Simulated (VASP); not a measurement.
# SnSe (P6_3mc) in VASP: further runs

SnSe is run at these levels: PBE; tasks: single point, relaxation of cell and atoms.

Everything below comes from runs of VASP 6.6.1. Logs are shortened: lines on timing, memory, paths and dates and some standing lists are left out, and cuts for length are marked.

## 1. The cell of the first run

The structure is hexagonal, space group P6_3mc (No. 186). The conventional cell has a = 5.110 Å, b = 5.110 Å, c = 6.168 Å, α = 90.00°, β = 90.00°, γ = 120.00°. Within 3.8 Å of Sn (site symmetry 3m) lie 5 Se at 2.86 to 3.30 Å. Within 3.8 Å of Se (site symmetry 3m) lie 5 Sn at 2.86 to 3.30 Å.

The cell was generated, and may not be a known phase.

## 2. Single point, PBE

Contents of INCAR:

```
PREC = Accurate
ENCUT = 520
EDIFF = 1E-6
ISMEAR = 0
SIGMA = 0.02
LREAL = F
LASPH = T
NELM = 80
ALGO = Normal
ISIF = 2
LWAVE = F
LCHARG = F
GGA = PE
NBANDS = 28
```

Contents of KPOINTS:

```
regular mesh
0
Gamma
  6 6 6
```

Contents of POSCAR:

```
SnSe
1.0
    5.1097017220      0.0000000000      0.0000000000
   -2.5548508610      4.4251314970      0.0000000000
    0.0000000000      0.0000000000      6.1683250571
Sn Se
2 2
Direct
    0.6666666667      0.3333333333      0.4557152001
    0.3333333333      0.6666666667      0.9557152001
    0.6666666667      0.3333333333      0.9201448099
    0.3333333333      0.6666666667      0.4201448099
```

Potentials or basis: VASP PAW PBE potentials, release 64 (Sn_d, Se).

Run with:

```bash
> cat potpaw_PBE.64/Sn_d/POTCAR potpaw_PBE.64/Se/POTCAR > POTCAR
> mpirun -np 1 vasp_std > vasp.out
```

OUTCAR:

```text
PREC = Accurate
   ENCUT = 520
   EDIFF = 1E-6
   ISMEAR = 0
   LREAL = F
   LASPH = T
   NELM = 80
   ISIF = 2
   GGA = PE

 ion  position               nearest neighbor table
   1  0.667  0.333  0.456-   3 2.86   4 2.96   4 2.96   4 2.96
   2  0.333  0.667  0.956-   4 2.86   3 2.96   3 2.96   3 2.96
   3  0.667  0.333  0.920-   1 2.86   2 2.96   2 2.96   2 2.96
   4  0.333  0.667  0.420-   2 2.86   1 2.96   1 2.96   1 2.96

  LATTYP: Found a hexagonal cell.
 ALAT       =     5.1097017220
 C/A-ratio  =     1.2071790865

  Lattice vectors:

 A1 = (   5.1097017220,   0.0000000000,   0.0000000000)
 A2 = (  -2.5548508610,   4.4251314970,   0.0000000000)
 A3 = (   0.0000000000,   0.0000000000,   6.1683250571)

Analysis of symmetry for initial positions (statically):
=====================================================================
 Subroutine PRICEL returns:
 Original cell was already a primitive cell.

 Routine SETGRP: Setting up the symmetry group for a
 hexagonal supercell.

 Subroutine GETGRP returns: Found 12 space group operations
 (whereof  6 operations were pure point group operations)
 out of a pool of 24 trial point group operations.

The static configuration has the point symmetry C_3v.
 The point group associated with its full space group is C_6v.

Analysis of symmetry for dynamics (positions and initial velocities):
=====================================================================
 Subroutine PRICEL returns:
 Original cell was already a primitive cell.

 Routine SETGRP: Setting up the symmetry group for a
 hexagonal supercell.

 Subroutine GETGRP returns: Found 12 space group operations
 (whereof  6 operations were pure point group operations)
 out of a pool of 24 trial point group operations.

The dynamic configuration has the point symmetry C_3v.
 The point group associated with its full space group is C_6v.

 Subroutine INISYM returns: Found 12 space group operations
 (whereof  6 operations are pure point group operations),
 and found     1 'primitive' translations

----------------------------------------------------------------------------------------

                                     Primitive cell

  volume of cell :     139.4726

  direct lattice vectors                    reciprocal lattice vectors
     5.109701722  0.000000000  0.000000000     0.195706140  0.112990993  0.000000000
    -2.554850861  4.425131497  0.000000000     0.000000000  0.225981985  0.000000000
     0.000000000  0.000000000  6.168325057     0.000000000  0.000000000  0.162118564

  length of vectors
     5.109701722  5.109701722  6.168325057     0.225981985  0.225981985  0.162118564

  position of ions in fractional coordinates (direct lattice)
     0.666666667  0.333333333  0.455715200
     0.333333333  0.666666667  0.955715200
     0.666666667  0.333333333  0.920144810
     0.333333333  0.666666667  0.420144810

  ion indices of the primitive-cell ions
   primitive index   ion index
                 1           1
                 2           2
                 3           3
                 4           4

----------------------------------------------------------------------------------------

 KPOINTS: regular mesh

Automatic generation of k-mesh.
 Grid dimensions read from file:
 generate k-points for:    6    6    6

 Generating k-lattice:

  Cartesian coordinates                     Fractional coordinates (reciprocal lattice)
     0.032617690  0.018831832  0.000000000     0.166666667  0.000000000  0.000000000
     0.000000000  0.037663664  0.000000000     0.000000000  0.166666667  0.000000000
     0.000000000  0.000000000  0.027019761     0.000000000  0.000000000  0.166666667

  Length of vectors
     0.037663664  0.037663664  0.027019761

  Shift w.r.t. Gamma in fractional coordinates (k-lattice)
     0.000000000  0.000000000  0.000000000

 Subroutine IBZKPT returns following result:
 ===========================================

 Found     28 irreducible k-points:

 Following reciprocal coordinates:
            Coordinates               Weight
  0.000000  0.000000  0.000000      1.000000
  0.166667  0.000000  0.000000      6.000000
  0.333333  0.000000  0.000000      6.000000
  0.500000  0.000000  0.000000      3.000000
  0.166667  0.166667  0.000000      6.000000
  0.333333  0.166667  0.000000     12.000000
[... 16 lines left out ...]
  0.166667  0.000000  0.500000      6.000000
  0.333333  0.000000  0.500000      6.000000
 [... further k-points ...]
   k-points           NKPTS =     28   k-points in BZ     NKDIM =     28   number of bands    NBANDS=     28
   number of dos      NEDOS =    301   number of ions     NIONS =      4
   total plane-waves  NPLWV =  76800
   dimension x,y,z NGX =    40 NGY =   40 NGZ =   48
   dimension x,y,z NGXF=    80 NGYF=   80 NGZF=   96
   ions per type =               2   2
   NGX,Y,Z   is equivalent  to a cutoff of  13.01, 13.01, 12.94 a.u.
   NGXF,Y,Z  is equivalent  to a cutoff of  26.03, 26.03, 25.87 a.u.
 SYSTEM =  unknown system
   PREC   = accura    normal or accurate (medium, high low for compatibility)
   ISTART =      0    job   : 0-new  1-cont  2-samecut
   ICHARG =      2    charge: 1-file 2-atom 10-const
   ISPIN  =      1    spin polarized calculation?
   LNONCOLLINEAR =      F non collinear calculations
   LSORBIT =      F    spin-orbit coupling
   LASPH  =      T    aspherical Exc in radial PAW
   ENCUT  =  520.0 eV  38.22 Ry    6.18 a.u.   9.50  9.50 11.47*2*pi/ulx,y,z
   NELM   =     80;   NELMIN=  2; NELMDL= -5     # of ELM steps
   EDIFF  = 0.1E-05   stopping-criterion for ELM
   LREAL  =      F    real-space projection
   EDIFFG = 0.1E-04   stopping-criterion for IOM
   NSW    =      0    number of steps for IOM
   IBRION =     -1    ionic relax: 0-MD 1-quasi-New 2-CG
   NFREE  =      0    steps in history (QN), initial steepest desc. (CG)
   ISIF   =      2    stress and relaxation
   ISYM   =      2    0-nonsym 1-usesym 2-fastsym
   POTIM  = 0.5000    time-step for ionic-motion
   TEBEG  =    0.0;   TEEND  =   0.0 temperature during run
   PSTRESS=    0.0 pullay stress
   NELECT =      40.0000    total number of electrons
   NUPDOWN=      -1.0000    fix difference up-down
   EMIN   =  10.00;   EMAX   =-10.00  energy-range for DOS
   EFERMI =   0.00;   METHOD = LEGACY
   ISMEAR =     0;   SIGMA  =   0.02  broadening in eV -4-tet -1-fermi 0-gaus
   EFERMI_NEDOS =   21; number of points for ismear=-14 and -15
   IALGO  =     38    algorithm
   IMIX   =      4    mixing-type and parameters
     AMIX     =   0.40;   BMIX     =  1.00
     AMIX_MAG =   1.60;   BMIX_MAG =  1.00
  volume/ion in A,a.u.               =      34.87       235.30
  Fermi-wavevector in a.u.,A,eV,Ry     =   1.079606  2.040159 15.858250  1.165548
  Thomas-Fermi vector in A             =   2.215575
   LORBIT       =      0    0 simple, 1 ext, 2 COOP (PROOUT), +10 PAW based schemes
   GGA     = PE    functional components
   LHFCALC =     F    Hartree Fock is set to
   AEXX    =    0.0000 exact exchange contribution
   IVDW    =     0    specifies the selected vdW correction
   LEPSILON=     F    determine dielectric tensor
   LRPA    =     F    only Hartree local field effects (RPA)
 non-spin polarized calculation
 Gauss-broadening in eV      SIGMA  =   0.02
  energy-cutoff  :      520.00
  volume of cell :      139.47
 maximum number of plane-waves:      3802
 NGX is ok and might be reduce to    40

 number of electron      40.0000006 magnetization

 Free energy of the ion-electron system (eV)
  ---------------------------------------------------
  ext. energy  EPLUGINS =         0.00000000
  ---------------------------------------------------
  free energy    TOTEN  =       -16.04722068 eV

  energy without entropy =      -16.04722068  energy(sigma->0) =      -16.04722068

 E-fermi :   3.7657     XC(G=0):  -8.2172

 val. band max:        3.6183465350   @ k =   0.3333   0.3333   0.5000
 cond. band min:       4.3624172733   @ k =   0.3333   0.3333   0.5000
 fundamental gap:      0.7440707383
 Fermi energy:         3.7656992174

 k-point     1 :       0.0000    0.0000    0.0000
  band No.  band energies     occupation
      1     -18.1441      2.00000
      2     -18.1433      2.00000
      3     -18.1433      2.00000
      4     -18.1431      2.00000
      5     -18.1431      2.00000
      6     -18.1300      2.00000
[... 20 lines left out ...]
     27       9.0382      0.00000
     28       9.1630      0.00000

 k-point     2 :       0.1667    0.0000    0.0000
  band No.  band energies     occupation
      1     -18.1484      2.00000
      2     -18.1438      2.00000
      3     -18.1433      2.00000
      4     -18.1418      2.00000
      5     -18.1379      2.00000
      6     -18.1305      2.00000
[... 20 lines left out ...]
     27       8.8635      0.00000
     28       9.0117      0.00000

 k-point     3 :       0.3333    0.0000    0.0000
  band No.  band energies     occupation
      1     -18.1512      2.00000
      2     -18.1453      2.00000
      3     -18.1426      2.00000
      4     -18.1400      2.00000
      5     -18.1324      2.00000
      6     -18.1313      2.00000
[... 20 lines left out ...]
     27       8.5577      0.00000
     28       9.2346      0.00000

 k-point     4 :       0.5000    0.0000    0.0000
  band No.  band energies     occupation
      1     -18.1522      2.00000
      2     -18.1461      2.00000
      3     -18.1421      2.00000
      4     -18.1391      2.00000
      5     -18.1317      2.00000
      6     -18.1293      2.00000
[... 578 lines left out ...]
     27       9.2596      0.00000
     28       9.2596      0.00000

 k-point    23 :       0.1667    0.0000    0.5000
  band No.  band energies     occupation
      1     -18.1451      2.00000
      2     -18.1451      2.00000
      3     -18.1438      2.00000
      4     -18.1438      2.00000
      5     -18.1318      2.00000
      6     -18.1318      2.00000
[... 20 lines left out ...]
     27       9.8390      0.00000
     28       9.8390      0.00000

 k-point    24 :       0.3333    0.0000    0.5000
  band No.  band energies     occupation
      1     -18.1458      2.00000
      2     -18.1458      2.00000
      3     -18.1421      2.00000
      4     -18.1421      2.00000
      5     -18.1312      2.00000
      6     -18.1312      2.00000
[... 20 lines left out ...]
     27      10.2009      0.00000
     28      10.2009      0.00000

 [... further k-points ...]

------------------------ aborting loop because EDIFF is reached ----------------------------------------

  FORCE on cell =-STRESS in cart. coord.  units (eV):
  Direction    XX          YY          ZZ          XY          YZ          ZX
  --------------------------------------------------------------------------------------
  -------------------------------------------------------------------------------------
  Total        0.0037107      0.0037107      0.0103222      0.0000000      0.0000000      0.0000000
  in kB        0.0426260      0.0426260      0.1185749      0.0000000      0.0000000      0.0000000
  external PRESSURE =       0.0679423 kB  Pullay stress =       0.0000000 kB

 VOLUME and BASIS-vectors are now :
 -----------------------------------------------------------------------------
  energy-cutoff  :      520.00
  volume of cell :      139.47
      direct lattice vectors                 reciprocal lattice vectors
     5.109701722  0.000000000  0.000000000     0.195706140  0.112990993  0.000000000
    -2.554850861  4.425131497  0.000000000     0.000000000  0.225981985  0.000000000
     0.000000000  0.000000000  6.168325057     0.000000000  0.000000000  0.162118564

 POSITION                                       TOTAL-FORCE (eV/Angst)
 -----------------------------------------------------------------------------------
      2.55485      1.47504      2.81100        -0.000000      0.000000     -0.007985
     -0.00000      2.95009      5.89516         0.000000     -0.000000     -0.007985
      2.55485      1.47504      5.67575        -0.000000      0.000000      0.007985
     -0.00000      2.95009      2.59159         0.000000      0.000000      0.007985
 -----------------------------------------------------------------------------------
    total drift:                               -0.000000      0.000000     -0.000472

  FREE ENERGIE OF THE ION-ELECTRON SYSTEM (eV)
  ---------------------------------------------------
  free  energy   TOTEN  =       -16.0472206765 eV

  energy  without entropy=      -16.0472206765  energy(sigma->0) =      -16.04722068
```

It took 2.3 min on 1 thread of Oxide Virtual Turin-like, shared host; peak memory 0.28 GiB.

What came out:

```yaml
Free_energy: -16.0472 eV
Pressure: 0.0 GPa
Largest_force: 0.008 eV/Å
Band_gap_on_the_k_mesh: 0.74 eV
```

Forces in eV/Å, atoms in the order of the input:
```
Sn   0.000  0.000 -0.008
Sn   0.000  0.000 -0.008
Se   0.000  0.000  0.008
Se   0.000  0.000  0.008
```

Levels at points of the mesh, in eV from the valence-band top:
```
           k point  band 18  band 19  band 20  band 21  band 22  band 23
(0.00, 0.00, 0.00)    -2.31    -2.31    -2.27     1.06     1.06     2.58
(0.50, 0.00, 0.00)    -2.65    -2.21    -0.82     2.08     2.82     3.07
(0.00, 0.00, 0.50)    -2.97    -1.62    -1.62     1.50     1.50     1.50
(0.50, 0.00, 0.50)    -2.41    -0.84    -0.84     0.94     0.94     2.59
```

Caveat: semilocal functionals underestimate gaps, and a narrow one can read as zero; spin-orbit coupling is left out, which moves the levels of the heavy elements.

(Continued in part 2 of 2.)
